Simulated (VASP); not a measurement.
## TiC: single point with LDA

The system is TiC.

```
CELL_PARAMETERS angstrom
0.00000 2.15930 2.18089
2.15930 0.00000 2.18089
2.15930 2.15930 0.00000
ATOMIC_POSITIONS crystal
Ti 0.00000 0.00000 0.00000
C 0.50000 0.50000 0.50000
```

```json
{"Program": "VASP 6.6.1", "Task": "single point", "Functional": "LDA", "Potentials or basis": "VASP PAW LDA potentials, release 64 (Ti_sv, C)", "Cutoff": "600 eV", "k mesh": "14 × 14 × 14", "Occupations": "fermi-dirac, width 0.05 eV", "Spin": "no spin polarisation"}
```

```json
{"Pressure": "-12.3 GPa", "Band gap on the k mesh": "zero (bands 8 and 9 overlap by 1.09 eV)"}
```

Stress tensor (GPa, compression positive):
```
-11.14   0.00   0.00
  0.00 -11.14   0.00
  0.00   0.00 -14.70
```

Levels at points of the mesh, in eV from the Fermi level:
| k point | band 4 | band 5 | band 6 | band 7 | band 8 | band 9 | band 10 | band 11 | band 12 | band 13 |
| --- | --- | --- | --- | --- | --- | --- | --- | --- | --- | --- |
| (0.00, 0.00, 0.00) | -32.27 | -12.19 | 0.60 | 0.67 | 0.67 | 1.68 | 1.69 | 1.71 | 1.71 | 1.76 |
| (0.50, 0.00, 0.00) | -32.31 | -8.66 | -5.80 | -2.89 | -2.87 | 2.86 | 2.90 | 4.07 | 8.09 | 8.24 |
| (0.50, 0.50, 0.00) | -32.44 | -9.92 | -3.42 | -1.64 | 0.06 | 0.06 | 2.73 | 3.47 | 3.47 | 5.81 |
| (0.50, 0.00, 0.50) | -32.45 | -9.90 | -3.32 | -1.66 | -0.02 | -0.01 | 2.73 | 3.45 | 3.51 | 5.91 |

It took 91 s on 1 thread of Intel Xeon 8481C (shared host), peak memory 0.21 GiB.

Caveat: the cell stands under tension.
